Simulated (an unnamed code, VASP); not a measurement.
**Na in VASP and in the unnamed code**

```
Na
1.0
    -2.09793    2.09793    2.09793
     2.09793   -2.09793    2.09793
     2.09793    2.09793   -2.09793
Na
1
Direct
  0.00000 0.00000 0.00000
```

Alike in both runs: task relaxation of cell and atoms; functional PBE; k mesh 14 × 14 × 14; occupations fermi-dirac, width 0.15 eV; no spin polarisation.

|  | VASP | unnamed code |
| --- | --- | --- |
| version | VASP 6.6.1 | unnamed code |
| potentials or method | VASP PAW PBE potentials, release 64 (Na_pv) | scalar-relativistic, plane waves, PAW |
| plane-wave cutoff (eV) | 600 | 420 |
| valence electrons in the cell | 7 | 9 |

|  | VASP | unnamed code | unnamed code less VASP |
| --- | --- | --- | --- |
| gap on the k mesh at the Fermi level, each at its own relaxed structure (eV) | none | none | - |
| relaxed volume (Å³/atom) | 37.05 | 37.15 | +0.096 |
| relaxed length of the cell vector where the two differ most in proportion (Å) | 3.637 | 3.641 | +0.0032 |

A gap of «none» marks a metal or a gap that the smearing closes. VASP's potentials hold 7 valence electrons a cell and the unnamed code's 9, so a difference there can come from the potentials and not from the codes.

Cost of the runs:

- unnamed code: 2.4 s of wall time on 4 threads of an Intel Xeon Platinum 8259CL (Skylake/Cascade Lake), started by `dft run input.yaml --threads 4 --pin off --max-ram 10240MiB --backend cpu --events-out ev --progress --plain --runs-dir out`.

Each run was timed once on a shared host, so it is rough. The unnamed code's time covers its whole relaxation, of 4 steps. The unnamed code was a development build. These times show the scale of the cost.
